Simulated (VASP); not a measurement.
# ZnGe2N2 (I4/mmm) in VASP: single point with PBE

Aim: the single point of ZnGe2N2 with PBE.

All numbers are computed with VASP 6.6.1; they aren't measurements. Logs are shortened: lines on timing, memory, paths and dates and some standing lists are left out, and cuts for length are marked.

### 1 The cell of the first run

It takes space group I4/mmm (No. 139, tetragonal). Conventional cell: a = 3.864 Å, b = 3.864 Å, c = 8.613 Å, α = 90.00°, β = 90.00°, γ = 90.00°. Within 3.9 Å of Zn (site symmetry 4/mmm) lie 8 N at 2.89 Å and 10 Ge at 2.91 to 3.07 Å and 4 Zn at 3.86 Å. Within 3.2 Å of Ge (site symmetry 4mm) lie 4 N at 2.08 Å and 5 Ge at 2.79 to 3.13 Å and 5 Zn at 2.91 to 3.07 Å. Within 2.9 Å of N (site symmetry -4m2) lie 4 Ge at 2.08 Å and 4 N at 2.73 Å and 4 Zn at 2.89 Å.

The cell was generated, and may not be a known phase.

### 2 Single point, PBE

The input, INCAR:

```
PREC     = Accurate       # precision mode
ENCUT    = 520            # plane-wave cutoff, eV
EDIFF    = 1E-7           # SCF threshold, eV
ISMEAR   = 0              # smearing method
SIGMA    = 0.1            # smearing width, eV
LREAL    = False          # projectors in reciprocal space
LASPH    = True           # aspherical terms in the spheres
NELM     = 80             # most SCF steps
ALGO     = Normal         # electronic algorithm
ISIF     = 2              # what is computed and relaxed
LWAVE    = False          # write WAVECAR
LCHARG   = False          # write CHGCAR
GGA      = PE             # functional
NBANDS   = 33             # bands
```

The input, KPOINTS:

```
Automatic mesh
0
Gamma
  14 14 14
```

The input, POSCAR:

```
ZnGe2N2
1.0
   -1.9322245753      1.9322245753      4.3066179640
    1.9322245753     -1.9322245753      4.3066179640
    1.9322245753      1.9322245753     -4.3066179640
Zn Ge N
1 2 2
Direct
    0.5000000000      0.5000000000      0.0000000000
    0.1619626762      0.1619626762      0.0000000000
    0.8380373238      0.8380373238      0.0000000000
    0.7500000000      0.2500000000      0.5000000000
    0.2500000000      0.7500000000      0.5000000000
```

Potentials or basis: VASP PAW PBE potentials, release 64 (Zn, Ge_d, N).

Run with:

```console
cat potpaw_PBE.64/Zn/POTCAR potpaw_PBE.64/Ge_d/POTCAR potpaw_PBE.64/N/POTCAR > POTCAR
mpirun -np 1 vasp_std > vasp.out
```

OUTCAR:

```text
PREC = Accurate
   ENCUT = 520
   EDIFF = 1E-7
   ISMEAR = 0
   LREAL = False
   LASPH = True
   NELM = 80
   ISIF = 2
   GGA = PE

 ion  position               nearest neighbor table
   1  0.500  0.500  0.000-   2 2.91   3 2.91
   2  0.162  0.162  0.000-   4 2.08   5 2.08   4 2.08   5 2.08   3 2.79   1 2.91
   3  0.838  0.838  0.000-   4 2.08   5 2.08   4 2.08   5 2.08   2 2.79   1 2.91
   4  0.750  0.250  0.500-   3 2.08   2 2.08   3 2.08   2 2.08
   5  0.250  0.750  0.500-   3 2.08   2 2.08   3 2.08   2 2.08

  LATTYP: Found a body centered tetragonal cell.
 ALAT       =     3.8644491506
 C/A-ratio  =     2.2288392452

  Lattice vectors:

 A1 = (  -1.9322245753,   1.9322245753,   4.3066179640)
 A2 = (   1.9322245753,  -1.9322245753,   4.3066179640)
 A3 = (   1.9322245753,   1.9322245753,  -4.3066179640)

Analysis of symmetry for initial positions (statically):
=====================================================================
 Subroutine PRICEL returns:
 Original cell was already a primitive cell.

 Routine SETGRP: Setting up the symmetry group for a
 body centered tetragonal supercell.

 Subroutine GETGRP returns: Found 16 space group operations
 (whereof 16 operations were pure point group operations)
 out of a pool of 16 trial point group operations.

The static configuration has the point symmetry D_4h.

Analysis of symmetry for dynamics (positions and initial velocities):
=====================================================================
 Subroutine PRICEL returns:
 Original cell was already a primitive cell.

 Routine SETGRP: Setting up the symmetry group for a
 body centered tetragonal supercell.

 Subroutine GETGRP returns: Found 16 space group operations
 (whereof 16 operations were pure point group operations)
 out of a pool of 16 trial point group operations.

The dynamic configuration has the point symmetry D_4h.

 Subroutine INISYM returns: Found 16 space group operations
 (whereof 16 operations are pure point group operations),
 and found     1 'primitive' translations

----------------------------------------------------------------------------------------

                                     Primitive cell

  volume of cell :      64.3149

  direct lattice vectors                    reciprocal lattice vectors
    -1.932224575  1.932224575  4.306617964     0.000000000  0.258769093  0.116100384
     1.932224575 -1.932224575  4.306617964     0.258769093  0.000000000  0.116100384
[... 92 lines left out ...]
   LREAL  =      F    real-space projection
   EDIFFG = 0.1E-05   stopping-criterion for IOM
   NSW    =      0    number of steps for IOM
   IBRION =     -1    ionic relax: 0-MD 1-quasi-New 2-CG
   NFREE  =      0    steps in history (QN), initial steepest desc. (CG)
   ISIF   =      2    stress and relaxation
   ISYM   =      2    0-nonsym 1-usesym 2-fastsym
   POTIM  = 0.5000    time-step for ionic-motion
   TEBEG  =    0.0;   TEEND  =   0.0 temperature during run
   PSTRESS=    0.0 pullay stress
   NELECT =      50.0000    total number of electrons
   NUPDOWN=      -1.0000    fix difference up-down
   EMIN   =  10.00;   EMAX   =-10.00  energy-range for DOS
   EFERMI =   0.00;   METHOD = LEGACY
   ISMEAR =     0;   SIGMA  =   0.10  broadening in eV -4-tet -1-fermi 0-gaus
   EFERMI_NEDOS =   21; number of points for ismear=-14 and -15
   IALGO  =     38    algorithm
   IMIX   =      4    mixing-type and parameters
     AMIX     =   0.40;   BMIX     =  1.00
     AMIX_MAG =   1.60;   BMIX_MAG =  1.00
  volume/ion in A,a.u.               =      12.86        86.80
  Fermi-wavevector in a.u.,A,eV,Ry     =   1.505316  2.844635 30.830475  2.265976
  Thomas-Fermi vector in A             =   2.616181
   LORBIT       =      0    0 simple, 1 ext, 2 COOP (PROOUT), +10 PAW based schemes
   GGA     = PE    functional components
   LHFCALC =     F    Hartree Fock is set to
   AEXX    =    0.0000 exact exchange contribution
   IVDW    =     0    specifies the selected vdW correction
   LEPSILON=     F    determine dielectric tensor
   LRPA    =     F    only Hartree local field effects (RPA)
 non-spin polarized calculation
 Gauss-broadening in eV      SIGMA  =   0.10
  energy-cutoff  :      520.00
  volume of cell :       64.31
 maximum number of plane-waves:      1758
 NGX is ok and might be reduce to    40

 number of electron      50.0000000 magnetization

 Free energy of the ion-electron system (eV)
  ---------------------------------------------------
  ext. energy  EPLUGINS =         0.00000000
  ---------------------------------------------------
  free energy    TOTEN  =       -23.77514579 eV

  energy without entropy =      -23.77044424  energy(sigma->0) =      -23.77279501

 E-fermi :   5.9997     XC(G=0): -11.6658

 val. band max:        5.9914118733   @ k =  -0.2857   0.5000   0.1429
 cond. band min:       6.0072245387   @ k =  -0.2143   0.4286   0.1429
 fundamental gap:      0.0158126654
 Fermi energy:         5.9996906613

 k-point     1 :       0.0000    0.0000    0.0000
  band No.  band energies     occupation
      1     -19.0538      2.00000
      2     -19.0428      2.00000
      3     -18.9960      2.00000
      4     -18.9960      2.00000
      5     -18.9892      2.00000
      6     -18.9892      2.00000
[... 853 lines left out ...]
     32      13.1737      0.00000
     33      14.2667      0.00000

 [... further k-points ...]

------------------------ aborting loop because EDIFF is reached ----------------------------------------

  FORCE on cell =-STRESS in cart. coord.  units (eV):
  Direction    XX          YY          ZZ          XY          YZ          ZX
  --------------------------------------------------------------------------------------
  -------------------------------------------------------------------------------------
  Total        0.0543097      0.0543097      0.0232907      0.0000000      0.0000000      0.0000000
  in kB        1.3529338      1.3529338      0.5802051      0.0000000      0.0000000      0.0000000
  external PRESSURE =       1.0953576 kB  Pullay stress =       0.0000000 kB

 VOLUME and BASIS-vectors are now :
 -----------------------------------------------------------------------------
  energy-cutoff  :      520.00
  volume of cell :       64.31
      direct lattice vectors                 reciprocal lattice vectors
    -1.932224575  1.932224575  4.306617964     0.000000000  0.258769093  0.116100384
     1.932224575 -1.932224575  4.306617964     0.258769093  0.000000000  0.116100384
     1.932224575  1.932224575 -4.306617964     0.258769093  0.258769093  0.000000000

 POSITION                                       TOTAL-FORCE (eV/Angst)
 -----------------------------------------------------------------------------------
      0.00000      0.00000      4.30662         0.000000      0.000000      0.000000
      0.00000      0.00000      1.39502        -0.000000     -0.000000     -0.013817
      0.00000      0.00000      7.21821         0.000000      0.000000      0.013817
      0.00000      1.93222      2.15331         0.000000      0.000000      0.000000
      1.93222      0.00000      2.15331         0.000000      0.000000      0.000000
 -----------------------------------------------------------------------------------
    total drift:                               -0.000000     -0.000000     -0.000000

  FREE ENERGIE OF THE ION-ELECTRON SYSTEM (eV)
  ---------------------------------------------------
  free  energy   TOTEN  =       -23.7751457854 eV

  energy  without entropy=      -23.7704442411  energy(sigma->0) =      -23.77279501
```

Run time: 7.9 min. Hardware: 1 thread of AMD EPYC 9R45 (Zen 5), shared host; peak memory 0.56 GiB.

Results:

| Property | Result |
| --- | --- |
| Free energy | -23.7751 eV |
| Pressure | 0.1 GPa |
| Largest force | 0.014 eV/Å |
| Band gap on the k mesh | zero (bands 25 and 26 overlap by 0.83 eV) |

Forces in eV/Å, atoms in the order of the input:
```
Zn   0.000  0.000  0.000
Ge   0.000  0.000 -0.014
Ge   0.000  0.000  0.014
N    0.000  0.000  0.000
N    0.000  0.000  0.000
```
